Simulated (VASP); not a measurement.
# Sn3Se (Fm-3m) in VASP: single point with PBEsol

Aim: the single point of Sn3Se with PBEsol.

Everything below comes from runs of VASP 6.6.1. Logs are shortened: lines on timing, memory, paths and dates and some standing lists are left out, and cuts for length are marked.

## 1. The cell of the first run

The structure is cubic, space group Fm-3m (No. 225). The conventional cell has a = 7.466 Å, b = 7.466 Å, c = 7.466 Å, α = 90.00°, β = 90.00°, γ = 90.00°. Sn (site symmetry -43m) has 10 Sn at 3.23 to 3.73 Å and 4 Se at 3.23 Å within 4.3 Å. Sn (site symmetry m-3m) has 8 Sn at 3.23 Å and 6 Se at 3.73 Å within 4.3 Å. Within 4.3 Å of Se (site symmetry m-3m) lie 14 Sn at 3.23 to 3.73 Å.

## 2. Single point, PBEsol

INCAR reads:

```
SYSTEM = Sn3Se
PREC = Accurate ; ENCUT = 500
EDIFF = 1E-6 ; ISMEAR = 0
SIGMA = 0.1 ; LREAL = .FALSE.
LASPH = .TRUE. ; NELM = 120
ALGO = Normal ; ISIF = 2
LWAVE = .FALSE. ; LCHARG = .TRUE.
GGA = PS ; LELF = .TRUE.
LVHAR = .TRUE. ; NBANDS = 32
GGA_COMPAT = .FALSE.
```

KPOINTS reads:

```
regular mesh
0
G
  4 4 4
  0 0 0
```

POSCAR reads:

```
Sn3Se
1.0
    0.0000000000      3.7331380000      3.7331380000
    3.7331380000      0.0000000000      3.7331380000
    3.7331380000      3.7331380000      0.0000000000
Sn Se
3 1
Direct
    0.2500000000      0.2500000000      0.2500000000
    0.7500000000      0.7500000000      0.7500000000
    0.5000000000      0.5000000000      0.5000000000
    0.0000000000      0.0000000000      0.0000000000
```

Potentials or basis: VASP PAW PBE potentials, release 64 (Sn_d, Se).

Launch:

```sh
$ cat potpaw_PBE.64/Sn_d/POTCAR potpaw_PBE.64/Se/POTCAR > POTCAR
$ mpirun -np 1 vasp_std > vasp.out
```

OUTCAR:

```text
SYSTEM = Sn3Se
   PREC = Accurate
   ENCUT = 500
   EDIFF = 1E-6
   ISMEAR = 0
   LREAL = .FALSE.
   LASPH = .TRUE.
   NELM = 120
   ISIF = 2
   GGA = PS

 ion  position               nearest neighbor table
   1  0.250  0.250  0.250-   4 3.23   4 3.23   4 3.23   3 3.23   3 3.23   3 3.23   4 3.23   3 3.23
                             2 3.73   2 3.73   2 3.73   2 3.73   2 3.73   2 3.73
   2  0.750  0.750  0.750-   3 3.23   3 3.23   3 3.23   4 3.23   4 3.23   4 3.23   4 3.23   3 3.23
                             1 3.73   1 3.73   1 3.73   1 3.73   1 3.73   1 3.73
   3  0.500  0.500  0.500-   1 3.23   1 3.23   1 3.23   2 3.23   2 3.23   2 3.23   2 3.23   1 3.23

   4  0.000  0.000  0.000-   2 3.23   2 3.23   2 3.23   1 3.23   1 3.23   1 3.23   2 3.23   1 3.23

  LATTYP: Found a face centered cubic cell.
 ALAT       =     7.4662760000

  Lattice vectors:

 A1 = (   0.0000000000,   3.7331380000,   3.7331380000)
 A2 = (   3.7331380000,   0.0000000000,   3.7331380000)
 A3 = (   3.7331380000,   3.7331380000,   0.0000000000)

Analysis of symmetry for initial positions (statically):
=====================================================================
 Subroutine PRICEL returns:
 Original cell was already a primitive cell.

 Routine SETGRP: Setting up the symmetry group for a
 face centered cubic supercell.

 Subroutine GETGRP returns: Found 48 space group operations
 (whereof 48 operations were pure point group operations)
 out of a pool of 48 trial point group operations.

The static configuration has the point symmetry O_h .

Analysis of symmetry for dynamics (positions and initial velocities):
=====================================================================
 Subroutine PRICEL returns:
 Original cell was already a primitive cell.

 Routine SETGRP: Setting up the symmetry group for a
 face centered cubic supercell.

 Subroutine GETGRP returns: Found 48 space group operations
 (whereof 48 operations were pure point group operations)
 out of a pool of 48 trial point group operations.

The dynamic configuration has the point symmetry O_h .

 Subroutine INISYM returns: Found 48 space group operations
 (whereof 48 operations are pure point group operations),
 and found     1 'primitive' translations

----------------------------------------------------------------------------------------

                                     Primitive cell

  volume of cell :     104.0524

  direct lattice vectors                    reciprocal lattice vectors
     0.000000000  3.733138000  3.733138000    -0.133935579  0.133935579  0.133935579
     3.733138000  0.000000000  3.733138000     0.133935579 -0.133935579  0.133935579
     3.733138000  3.733138000  0.000000000     0.133935579  0.133935579 -0.133935579

  length of vectors
     5.279454390  5.279454390  5.279454390     0.231983228  0.231983228  0.231983228

  position of ions in fractional coordinates (direct lattice)
     0.250000000  0.250000000  0.250000000
     0.750000000  0.750000000  0.750000000
     0.500000000  0.500000000  0.500000000
     0.000000000  0.000000000  0.000000000

  ion indices of the primitive-cell ions
   primitive index   ion index
                 1           1
                 2           2
                 3           3
                 4           4

----------------------------------------------------------------------------------------

 KPOINTS: regular mesh

Automatic generation of k-mesh.
 Grid dimensions read from file:
 generate k-points for:    4    4    4

 Generating k-lattice:

  Cartesian coordinates                     Fractional coordinates (reciprocal lattice)
    -0.033483895  0.033483895  0.033483895     0.250000000  0.000000000  0.000000000
     0.033483895 -0.033483895  0.033483895     0.000000000  0.250000000  0.000000000
     0.033483895  0.033483895 -0.033483895     0.000000000  0.000000000  0.250000000

  Length of vectors
     0.057995807  0.057995807  0.057995807

  Shift w.r.t. Gamma in fractional coordinates (k-lattice)
     0.000000000  0.000000000  0.000000000

 Subroutine IBZKPT returns following result:
 ===========================================

 Found      8 irreducible k-points:

 Following reciprocal coordinates:
            Coordinates               Weight
  0.000000  0.000000  0.000000      1.000000
  0.250000  0.000000  0.000000      8.000000
  0.500000  0.000000  0.000000      4.000000
  0.250000  0.250000  0.000000      6.000000
  0.500000  0.250000  0.000000     24.000000
 -0.250000  0.250000  0.000000     12.000000
  0.500000  0.500000  0.000000      3.000000
 -0.250000  0.500000  0.250000      6.000000
   k-points           NKPTS =      8   k-points in BZ     NKDIM =      8   number of bands    NBANDS=     32
   number of dos      NEDOS =    301   number of ions     NIONS =      4
   total plane-waves  NPLWV =  64000
   dimension x,y,z NGX =    40 NGY =   40 NGZ =   40
   dimension x,y,z NGXF=    80 NGYF=   80 NGZF=   80
   ions per type =               3   1
   NGX,Y,Z   is equivalent  to a cutoff of  12.60, 12.60, 12.60 a.u.
   NGXF,Y,Z  is equivalent  to a cutoff of  25.19, 25.19, 25.19 a.u.
 SYSTEM =  Sn3Se
   PREC   = accura    normal or accurate (medium, high low for compatibility)
   ISTART =      0    job   : 0-new  1-cont  2-samecut
   ICHARG =      2    charge: 1-file 2-atom 10-const
   ISPIN  =      1    spin polarized calculation?
   LNONCOLLINEAR =      F non collinear calculations
   LSORBIT =      F    spin-orbit coupling
   LASPH  =      T    aspherical Exc in radial PAW
   ENCUT  =  500.0 eV  36.75 Ry    6.06 a.u.   9.63  9.63  9.63*2*pi/ulx,y,z
   NELM   =    120;   NELMIN=  2; NELMDL= -5     # of ELM steps
   EDIFF  = 0.1E-05   stopping-criterion for ELM
   LREAL  =      F    real-space projection
   EDIFFG = 0.1E-04   stopping-criterion for IOM
   NSW    =      0    number of steps for IOM
   IBRION =     -1    ionic relax: 0-MD 1-quasi-New 2-CG
   NFREE  =      0    steps in history (QN), initial steepest desc. (CG)
   ISIF   =      2    stress and relaxation
   ISYM   =      2    0-nonsym 1-usesym 2-fastsym
   POTIM  = 0.5000    time-step for ionic-motion
   TEBEG  =    0.0;   TEEND  =   0.0 temperature during run
   PSTRESS=    0.0 pullay stress
   NELECT =      48.0000    total number of electrons
   NUPDOWN=      -1.0000    fix difference up-down
   EMIN   =  10.00;   EMAX   =-10.00  energy-range for DOS
   EFERMI =   0.00;   METHOD = LEGACY
   ISMEAR =     0;   SIGMA  =   0.10  broadening in eV -4-tet -1-fermi 0-gaus
   EFERMI_NEDOS =   21; number of points for ismear=-14 and -15
   IALGO  =     38    algorithm
   IMIX   =      4    mixing-type and parameters
     AMIX     =   0.40;   BMIX     =  1.00
     AMIX_MAG =   1.60;   BMIX_MAG =  1.00
  volume/ion in A,a.u.               =      26.01       175.55
  Fermi-wavevector in a.u.,A,eV,Ry     =   1.264944  2.390397 21.770445  1.600083
  Thomas-Fermi vector in A             =   2.398223
   LORBIT       =      0    0 simple, 1 ext, 2 COOP (PROOUT), +10 PAW based schemes
   GGA     = PS    functional components
   LHFCALC =     F    Hartree Fock is set to
   AEXX    =    0.0000 exact exchange contribution
   IVDW    =     0    specifies the selected vdW correction
   LEPSILON=     F    determine dielectric tensor
   LRPA    =     F    only Hartree local field effects (RPA)
 non-spin polarized calculation
 Gauss-broadening in eV      SIGMA  =   0.10
  energy-cutoff  :      500.00
  volume of cell :      104.05
 maximum number of plane-waves:      2685
 NGX is ok and might be reduce to    40

 number of electron      48.0000025 magnetization

 Free energy of the ion-electron system (eV)
  ---------------------------------------------------
  ext. energy  EPLUGINS =         0.00000000
  ---------------------------------------------------
  free energy    TOTEN  =       -16.46082346 eV

  energy without entropy =      -16.43471196  energy(sigma->0) =      -16.44776771

 E-fermi :   7.2687     XC(G=0): -10.4365

 val. band max:        7.1316403367   @ k =  -0.2500   0.2500   0.0000
 cond. band min:       7.3088389651   @ k =   0.2500   0.0000   0.0000
 fundamental gap:      0.1771986284
 Fermi energy:         7.2686624136

 k-point     1 :       0.0000    0.0000    0.0000
  band No.  band energies     occupation
      1     -14.4338      2.00000
      2     -14.4338      2.00000
      3     -14.4047      2.00000
      4     -14.4047      2.00000
      5     -14.4047      2.00000
      6     -14.3923      2.00000
[... 24 lines left out ...]
     31      13.6109      0.00000
     32      13.6109      0.00000

 k-point     2 :       0.2500    0.0000    0.0000
  band No.  band energies     occupation
      1     -14.4219      2.00000
      2     -14.4219      2.00000
      3     -14.4208      2.00000
      4     -14.4154      2.00000
      5     -14.4154      2.00000
      6     -14.3797      2.00000
[... 24 lines left out ...]
     31      12.2989      0.00000
     32      13.1577      0.00000

 k-point     3 :       0.5000    0.0000    0.0000
  band No.  band energies     occupation
      1     -14.4325      2.00000
      2     -14.4325      2.00000
      3     -14.4080      2.00000
      4     -14.3808      2.00000
      5     -14.3808      2.00000
      6     -14.3749      2.00000
[... 24 lines left out ...]
     31      12.7998      0.00000
     32      16.1580      0.00000

 k-point     4 :       0.2500    0.2500    0.0000
  band No.  band energies     occupation
      1     -14.4316      2.00000
      2     -14.4316      2.00000
      3     -14.4220      2.00000
      4     -14.4092      2.00000
      5     -14.3911      2.00000
      6     -14.3910      2.00000
[... 24 lines left out ...]
     31      12.0347      0.00000
     32      12.0347      0.00000

 k-point     5 :       0.5000    0.2500    0.0000
  band No.  band energies     occupation
      1     -14.4359      2.00000
      2     -14.4294      2.00000
      3     -14.4086      2.00000
      4     -14.4002      2.00000
      5     -14.3975      2.00000
      6     -14.3775      2.00000
[... 24 lines left out ...]
     31      12.3015      0.00000
     32      13.9772      0.00000

 k-point     6 :      -0.2500    0.2500    0.0000
  band No.  band energies     occupation
      1     -14.4333      2.00000
      2     -14.4252      2.00000
      3     -14.4140      2.00000
      4     -14.4050      2.00000
      5     -14.3906      2.00000
      6     -14.3781      2.00000
[... 24 lines left out ...]
     31      12.5720      0.00000
     32      14.4349      0.00000

 k-point     7 :       0.5000    0.5000    0.0000
  band No.  band energies     occupation
      1     -14.4382      2.00000
      2     -14.4382      2.00000
      3     -14.4121      2.00000
      4     -14.4088      2.00000
      5     -14.3986      2.00000
      6     -14.3730      2.00000
[... 24 lines left out ...]
     31      12.3425      0.00000
     32      13.2328      0.00000

 k-point     8 :      -0.2500    0.5000    0.2500
  band No.  band energies     occupation
      1     -14.4328      2.00000
      2     -14.4212      2.00000
      3     -14.4212      2.00000
      4     -14.3971      2.00000
      5     -14.3894      2.00000
      6     -14.3879      2.00000
[... 24 lines left out ...]
     31      11.6294      0.00000
     32      14.8137      0.00000

------------------------ aborting loop because EDIFF is reached ----------------------------------------

  FORCE on cell =-STRESS in cart. coord.  units (eV):
  Direction    XX          YY          ZZ          XY          YZ          ZX
  --------------------------------------------------------------------------------------
  -------------------------------------------------------------------------------------
  Total       -2.4393984     -2.4393984     -2.4393984     -0.0000000      0.0000000     -0.0000000
  in kB      -37.5613493    -37.5613493    -37.5613493     -0.0000000      0.0000000     -0.0000000
  external PRESSURE =     -37.5613493 kB  Pullay stress =       0.0000000 kB

 VOLUME and BASIS-vectors are now :
 -----------------------------------------------------------------------------
  energy-cutoff  :      500.00
  volume of cell :      104.05
      direct lattice vectors                 reciprocal lattice vectors
     0.000000000  3.733138000  3.733138000    -0.133935579  0.133935579  0.133935579
     3.733138000  0.000000000  3.733138000     0.133935579 -0.133935579  0.133935579
     3.733138000  3.733138000  0.000000000     0.133935579  0.133935579 -0.133935579

 POSITION                                       TOTAL-FORCE (eV/Angst)
 -----------------------------------------------------------------------------------
      1.86657      1.86657      1.86657         0.000000      0.000000      0.000000
      5.59971      5.59971      5.59971        -0.000000     -0.000000     -0.000000
      3.73314      3.73314      3.73314         0.000000     -0.000000     -0.000000
      0.00000      0.00000      0.00000         0.000000     -0.000000     -0.000000
 -----------------------------------------------------------------------------------
    total drift:                               -0.000000     -0.000000      0.000000

  FREE ENERGIE OF THE ION-ELECTRON SYSTEM (eV)
  ---------------------------------------------------
  free  energy   TOTEN  =       -16.4608234589 eV

  energy  without entropy=      -16.4347119590  energy(sigma->0) =      -16.44776771
```

Run time: 38 s. Hardware: 1 thread of Intel Xeon 8481C, shared host; peak memory 0.24 GiB.

Results:

```
Free energy            : -16.4608 eV
Pressure               : -3.8 GPa
Band gap on the k mesh : zero (bands 24 and 25 overlap by 2.17 eV)
```

Caveat: the k points lie up to 0.36 Å⁻¹ apart, too coarse for converged energies and pressures of a metal; the PAW data sets were made with another functional, which shifts forces and pressure a little; spin-orbit coupling is left out, which moves the levels of the heavy elements.

The gap in the log of VASP goes by the Fermi energy; the results here count the filled bands.